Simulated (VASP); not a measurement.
# CdTe (F-43m) in VASP: further runs

Runs on CdTe. Level: PBE+D3(BJ). Tasks: single point.

Everything below comes from runs of VASP 6.6.1. Logs are shortened: lines on timing, memory, paths and dates and some standing lists are left out, and cuts for length are marked.

## 1. The cell of the first run

The structure is cubic, space group F-43m (No. 216). The conventional cell has a = 6.392 Å, b = 6.392 Å, c = 6.392 Å, α = 90.00°, β = 90.00°, γ = 90.00°. Cd (site symmetry -43m) has 4 Te at 2.77 Å within 3.6 Å. Within 3.6 Å of Te (site symmetry -43m) lie 4 Cd at 2.77 Å.

## 2. Single point, PBE+D3(BJ) (32.65 Å³/atom)

INCAR reads:

```
PREC = Accurate
ENCUT = 500
EDIFF = 1E-6
ISMEAR = 0
SIGMA = 0.02
LREAL = F
LASPH = T
NELM = 120
ALGO = Normal
ISIF = 2
LWAVE = F
LCHARG = F
GGA = PE
IVDW = 12
NBANDS = 16
GGA_COMPAT = F
```

KPOINTS reads:

```
regular mesh
0
Gamma
  10 10 10
```

POSCAR reads:

```
CdTe
1.0
    0.0000000000      3.1962108483      3.1962108483
    3.1962108483      0.0000000000      3.1962108483
    3.1962108483      3.1962108483      0.0000000000
Cd Te
1 1
Direct
    0.0000000000      0.0000000000      0.0000000000
    0.2500000000      0.2500000000      0.2500000000
```

Potentials or basis: VASP PAW PBE potentials, release 64 (Cd, Te).

On the command line:

```sh
> cat potpaw_PBE.64/Cd/POTCAR potpaw_PBE.64/Te/POTCAR > POTCAR
> mpirun -np 1 vasp_std > vasp.out
```

OUTCAR:

```text
PREC = Accurate
   ENCUT = 500
   EDIFF = 1E-6
   ISMEAR = 0
   LREAL = F
   LASPH = T
   NELM = 120
   ISIF = 2
   GGA = PE
   IVDW = 12
 IVDW          = 12

 ion  position               nearest neighbor table
   1  0.000  0.000  0.000-   2 2.77   2 2.77   2 2.77   2 2.77
   2  0.250  0.250  0.250-   1 2.77   1 2.77   1 2.77   1 2.77

  LATTYP: Found a face centered cubic cell.
 ALAT       =     6.3924216966

  Lattice vectors:

 A1 = (   0.0000000000,   3.1962108483,   3.1962108483)
 A2 = (   3.1962108483,   0.0000000000,   3.1962108483)
 A3 = (   3.1962108483,   3.1962108483,   0.0000000000)

Analysis of symmetry for initial positions (statically):
=====================================================================
 Subroutine PRICEL returns:
 Original cell was already a primitive cell.

 Routine SETGRP: Setting up the symmetry group for a
 face centered cubic supercell.

 Subroutine GETGRP returns: Found 24 space group operations
 (whereof 24 operations were pure point group operations)
 out of a pool of 48 trial point group operations.

The static configuration has the point symmetry T_d .

Analysis of symmetry for dynamics (positions and initial velocities):
=====================================================================
 Subroutine PRICEL returns:
 Original cell was already a primitive cell.

 Routine SETGRP: Setting up the symmetry group for a
 face centered cubic supercell.

 Subroutine GETGRP returns: Found 24 space group operations
 (whereof 24 operations were pure point group operations)
 out of a pool of 48 trial point group operations.

The dynamic configuration has the point symmetry T_d .

 Subroutine INISYM returns: Found 24 space group operations
 (whereof 24 operations are pure point group operations),
 and found     1 'primitive' translations

----------------------------------------------------------------------------------------

                                     Primitive cell

  volume of cell :      65.3035

  direct lattice vectors                    reciprocal lattice vectors
     0.000000000  3.196210848  3.196210848    -0.156435237  0.156435237  0.156435237
     3.196210848  0.000000000  3.196210848     0.156435237 -0.156435237  0.156435237
     3.196210848  3.196210848  0.000000000     0.156435237  0.156435237 -0.156435237

  length of vectors
     4.520124730  4.520124730  4.520124730     0.270953778  0.270953778  0.270953778

  position of ions in fractional coordinates (direct lattice)
     0.000000000  0.000000000  0.000000000
     0.250000000  0.250000000  0.250000000

  ion indices of the primitive-cell ions
   primitive index   ion index
                 1           1
                 2           2

----------------------------------------------------------------------------------------

 KPOINTS: regular mesh

Automatic generation of k-mesh.
 Grid dimensions read from file:
 generate k-points for:   10   10   10

 Generating k-lattice:

  Cartesian coordinates                     Fractional coordinates (reciprocal lattice)
    -0.015643524  0.015643524  0.015643524     0.100000000  0.000000000  0.000000000
     0.015643524 -0.015643524  0.015643524     0.000000000  0.100000000  0.000000000
     0.015643524  0.015643524 -0.015643524     0.000000000  0.000000000  0.100000000

  Length of vectors
     0.027095378  0.027095378  0.027095378

  Shift w.r.t. Gamma in fractional coordinates (k-lattice)
     0.000000000  0.000000000  0.000000000

 Subroutine IBZKPT returns following result:
 ===========================================

 Found     47 irreducible k-points:

 Following reciprocal coordinates:
            Coordinates               Weight
  0.000000  0.000000  0.000000      1.000000
  0.100000  0.000000  0.000000      8.000000
  0.200000  0.000000  0.000000      8.000000
  0.300000  0.000000  0.000000      8.000000
  0.400000  0.000000  0.000000      8.000000
  0.500000  0.000000  0.000000      4.000000
[... 16 lines left out ...]
  0.300000  0.300000  0.000000      6.000000
  0.400000  0.300000  0.000000     24.000000
 [... further k-points ...]
   k-points           NKPTS =     47   k-points in BZ     NKDIM =     47   number of bands    NBANDS=     16
   number of dos      NEDOS =    301   number of ions     NIONS =      2
   total plane-waves  NPLWV =  46656
   dimension x,y,z NGX =    36 NGY =   36 NGZ =   36
   dimension x,y,z NGXF=    72 NGYF=   72 NGZF=   72
   ions per type =               1   1
   NGX,Y,Z   is equivalent  to a cutoff of  13.24, 13.24, 13.24 a.u.
   NGXF,Y,Z  is equivalent  to a cutoff of  26.48, 26.48, 26.48 a.u.
 SYSTEM =  unknown system
   PREC   = accura    normal or accurate (medium, high low for compatibility)
   ISTART =      0    job   : 0-new  1-cont  2-samecut
   ICHARG =      2    charge: 1-file 2-atom 10-const
   ISPIN  =      1    spin polarized calculation?
   LNONCOLLINEAR =      F non collinear calculations
   LSORBIT =      F    spin-orbit coupling
   LASPH  =      T    aspherical Exc in radial PAW
   ENCUT  =  500.0 eV  36.75 Ry    6.06 a.u.   8.24  8.24  8.24*2*pi/ulx,y,z
   NELM   =    120;   NELMIN=  2; NELMDL= -5     # of ELM steps
   EDIFF  = 0.1E-05   stopping-criterion for ELM
   LREAL  =      F    real-space projection
   EDIFFG = 0.1E-04   stopping-criterion for IOM
   NSW    =      0    number of steps for IOM
   IBRION =     -1    ionic relax: 0-MD 1-quasi-New 2-CG
   NFREE  =      0    steps in history (QN), initial steepest desc. (CG)
   ISIF   =      2    stress and relaxation
   ISYM   =      2    0-nonsym 1-usesym 2-fastsym
   POTIM  = 0.5000    time-step for ionic-motion
   TEBEG  =    0.0;   TEEND  =   0.0 temperature during run
   PSTRESS=    0.0 pullay stress
   NELECT =      18.0000    total number of electrons
   NUPDOWN=      -1.0000    fix difference up-down
   EMIN   =  10.00;   EMAX   =-10.00  energy-range for DOS
   EFERMI =   0.00;   METHOD = LEGACY
   ISMEAR =     0;   SIGMA  =   0.02  broadening in eV -4-tet -1-fermi 0-gaus
   EFERMI_NEDOS =   21; number of points for ismear=-14 and -15
   IALGO  =     38    algorithm
   IMIX   =      4    mixing-type and parameters
     AMIX     =   0.40;   BMIX     =  1.00
     AMIX_MAG =   1.60;   BMIX_MAG =  1.00
  volume/ion in A,a.u.               =      32.65       220.34
  Fermi-wavevector in a.u.,A,eV,Ry     =   1.065419  2.013349 15.444200  1.135117
  Thomas-Fermi vector in A             =   2.200969
   LORBIT       =      0    0 simple, 1 ext, 2 COOP (PROOUT), +10 PAW based schemes
   GGA     = PE    functional components
   LHFCALC =     F    Hartree Fock is set to
   AEXX    =    0.0000 exact exchange contribution
   IVDW    =    12    specifies the selected vdW correction
   LEPSILON=     F    determine dielectric tensor
   LRPA    =     F    only Hartree local field effects (RPA)
 non-spin polarized calculation
 Gauss-broadening in eV      SIGMA  =   0.02
  energy-cutoff  :      500.00
  volume of cell :       65.30
 maximum number of plane-waves:      1676
 NGX is ok and might be reduce to    36

 number of electron      17.9999998 magnetization

 Free energy of the ion-electron system (eV)
  ---------------------------------------------------
  ext. energy  EPLUGINS =         0.00000000
  ---------------------------------------------------
  free energy    TOTEN  =        -4.71190948 eV

  energy without entropy =       -4.71190948  energy(sigma->0) =       -4.71190948

 E-fermi :   2.8481     XC(G=0):  -8.7699

 val. band max:        2.7321991401   @ k =   0.0000   0.0000   0.0000
 cond. band min:       3.6315770300   @ k =   0.0000   0.0000   0.0000
 fundamental gap:      0.8993778899
 Fermi energy:         2.8480937355

 k-point     1 :       0.0000    0.0000    0.0000
  band No.  band energies     occupation
      1      -8.6873      2.00000
      2      -5.7048      2.00000
      3      -5.7048      2.00000
      4      -5.7048      2.00000
      5      -5.4122      2.00000
      6      -5.4122      2.00000
[... 8 lines left out ...]
     15      12.1620      0.00000
     16      12.1620      0.00000

 k-point     2 :       0.1000    0.0000    0.0000
  band No.  band energies     occupation
      1      -8.6456      2.00000
      2      -5.6966      2.00000
      3      -5.6966      2.00000
      4      -5.6749      2.00000
      5      -5.4129      2.00000
      6      -5.4129      2.00000
[... 8 lines left out ...]
     15      11.5545      0.00000
     16      11.5545      0.00000

 k-point     3 :       0.2000    0.0000    0.0000
  band No.  band energies     occupation
      1      -8.5358      2.00000
      2      -5.6762      2.00000
      3      -5.6762      2.00000
      4      -5.5755      2.00000
      5      -5.4136      2.00000
      6      -5.4136      2.00000
[... 8 lines left out ...]
     15      11.1602      0.00000
     16      11.2020      0.00000

 k-point     4 :       0.3000    0.0000    0.0000
  band No.  band energies     occupation
      1      -8.4001      2.00000
      2      -5.6539      2.00000
      3      -5.6539      2.00000
      4      -5.4110      2.00000
      5      -5.4110      2.00000
      6      -5.3908      2.00000
[... 8 lines left out ...]
     15      11.4256      0.00000
     16      11.4256      0.00000

 k-point     5 :       0.4000    0.0000    0.0000
  band No.  band energies     occupation
      1      -8.2919      2.00000
      2      -5.6388      2.00000
      3      -5.6388      2.00000
      4      -5.4053      2.00000
      5      -5.4053      2.00000
      6      -5.1536      2.00000
[... 8 lines left out ...]
     15      12.3026      0.00000
     16      12.3026      0.00000

 k-point     6 :       0.5000    0.0000    0.0000
  band No.  band energies     occupation
      1      -8.2513      2.00000
      2      -5.6338      2.00000
      3      -5.6338      2.00000
      4      -5.4021      2.00000
      5      -5.4021      2.00000
      6      -5.0254      2.00000
[... 8 lines left out ...]
     15      13.1416      0.00000
     16      13.1416      0.00000

 k-point     7 :       0.1000    0.1000    0.0000
  band No.  band energies     occupation
      1      -8.6317      2.00000
      2      -5.6889      2.00000
      3      -5.6889      2.00000
      4      -5.6751      2.00000
      5      -5.4174      2.00000
      6      -5.4089      2.00000
[... 8 lines left out ...]
     15      11.0983      0.00000
     16      12.2487      0.00000

 k-point     8 :       0.2000    0.1000    0.0000
  band No.  band energies     occupation
      1      -8.5447      2.00000
      2      -5.6745      2.00000
      3      -5.6682      2.00000
      4      -5.6029      2.00000
      5      -5.4199      2.00000
      6      -5.4062      2.00000
[... 8 lines left out ...]
     15      11.8108      0.00000
     16      11.9423      0.00000

 k-point     9 :       0.3000    0.1000    0.0000
  band No.  band energies     occupation
      1      -8.4179      2.00000
      2      -5.6550      2.00000
      3      -5.6445      2.00000
      4      -5.4680      2.00000
      5      -5.4032      2.00000
      6      -5.3963      2.00000
[... 8 lines left out ...]
     15      11.7507      0.00000
     16      12.0073      0.00000
[... 172 lines left out ...]
 k-point    19 :       0.5000    0.2000    0.0000
  band No.  band energies     occupation
      1      -8.2064      2.00000
      2      -5.6110      2.00000
      3      -5.5928      2.00000
      4      -5.4425      2.00000
      5      -5.3974      2.00000
      6      -4.9893      2.00000
[... 8 lines left out ...]
     15      13.1699      0.00000
     16      13.2753      0.00000

 k-point    20 :      -0.4000    0.2000    0.0000
  band No.  band energies     occupation
      1      -8.1983      2.00000
      2      -5.6107      2.00000
      3      -5.5987      2.00000
      4      -5.4252      2.00000
      5      -5.4082      2.00000
      6      -4.9473      2.00000
[... 8 lines left out ...]
     15      12.0201      0.00000
     16      13.0080      0.00000

 k-point    21 :      -0.3000    0.2000    0.0000
  band No.  band energies     occupation
      1      -8.2540      2.00000
      2      -5.6167      2.00000
      3      -5.6158      2.00000
      4      -5.4197      2.00000
      5      -5.4194      2.00000
      6      -5.1117      2.00000
[... 8 lines left out ...]
     15      12.2642      0.00000
     16      13.4415      0.00000

 k-point    22 :      -0.2000    0.2000    0.0000
  band No.  band energies     occupation
      1      -8.3547      2.00000
      2      -5.6426      2.00000
      3      -5.6297      2.00000
      4      -5.4314      2.00000
      5      -5.4243      2.00000
      6      -5.3152      2.00000
[... 8 lines left out ...]
     15      12.4299      0.00000
     16      13.1159      0.00000

 k-point    23 :       0.3000    0.3000    0.0000
  band No.  band energies     occupation
      1      -8.3084      2.00000
      2      -5.5887      2.00000
      3      -5.5887      2.00000
      4      -5.5210      2.00000
      5      -5.3898      2.00000
      6      -5.2959      2.00000
[... 8 lines left out ...]
     15      12.9061      0.00000
     16      14.4372      0.00000

 k-point    24 :       0.4000    0.3000    0.0000
  band No.  band energies     occupation
      1      -8.2251      2.00000
      2      -5.5768      2.00000
      3      -5.5655      2.00000
      4      -5.5045      2.00000
      5      -5.3868      2.00000
      6      -5.1375      2.00000
[... 8 lines left out ...]
     15      13.3301      0.00000
     16      14.6037      0.00000

 [... further k-points ...]

------------------------ aborting loop because EDIFF is reached ----------------------------------------

 Edisp (eV)   -0.71746

 E8    (eV) :    -0.3231

  FORCE on cell =-STRESS in cart. coord.  units (eV):
  Direction    XX          YY          ZZ          XY          YZ          ZX
  --------------------------------------------------------------------------------------
  -------------------------------------------------------------------------------------
  Total       1.14466     1.14466     1.14466    -0.00000     0.00000    -0.00000
  in kB      28.08356    28.08356    28.08356    -0.00000     0.00000    -0.00000
  external pressure =       28.08 kB  Pullay stress =        0.00 kB

 VOLUME and BASIS-vectors are now :
 -----------------------------------------------------------------------------
  energy-cutoff  :      500.00
  volume of cell :       65.30
      direct lattice vectors                 reciprocal lattice vectors
     0.000000000  3.196210848  3.196210848    -0.156435237  0.156435237  0.156435237
     3.196210848  0.000000000  3.196210848     0.156435237 -0.156435237  0.156435237
     3.196210848  3.196210848  0.000000000     0.156435237  0.156435237 -0.156435237

 POSITION                                       TOTAL-FORCE (eV/Angst)
 -----------------------------------------------------------------------------------
      0.00000      0.00000      0.00000         0.000000      0.000000      0.000000
      1.59811      1.59811      1.59811        -0.000000     -0.000000     -0.000000
 -----------------------------------------------------------------------------------
    total drift:                                0.000000      0.000000      0.000000

  FREE ENERGIE OF THE ION-ELECTRON SYSTEM (eV)
  ---------------------------------------------------
  free  energy   TOTEN  =        -5.4293730871 eV

  energy  without entropy=       -5.4293730871  energy(sigma->0) =       -5.42937309
```

It took 41 s on 1 thread of Intel Xeon 8481C, shared host; peak memory 0.24 GiB.

What came out:

| Item | Value |
| --- | --- |
| Free energy | -5.4294 eV |
| Pressure | 2.8 GPa |
| Band gap on the k mesh | 0.90 eV |
| Dispersion energy per atom | -0.359 eV |

Levels at points of the mesh, in eV from the valence-band top:
```csv
k point,band 5,band 6,band 7,band 8,band 9,band 10,band 11,band 12,band 13,band 14
"(0.00, 0.00, 0.00)",-8.14,-8.14,0.00,0.00,0.00,0.90,4.57,4.57,4.57,7.52
"(0.50, 0.00, 0.00)",-8.13,-7.76,-4.67,-0.84,-0.84,1.86,5.17,5.17,7.10,8.81
"(0.50, 0.50, 0.00)",-8.11,-7.60,-4.51,-2.01,-2.01,2.51,2.66,9.07,9.34,9.34
```

Caveat: spin-orbit coupling is left out, which moves the levels of the heavy elements.

(Part 1 of 2 ends here.)
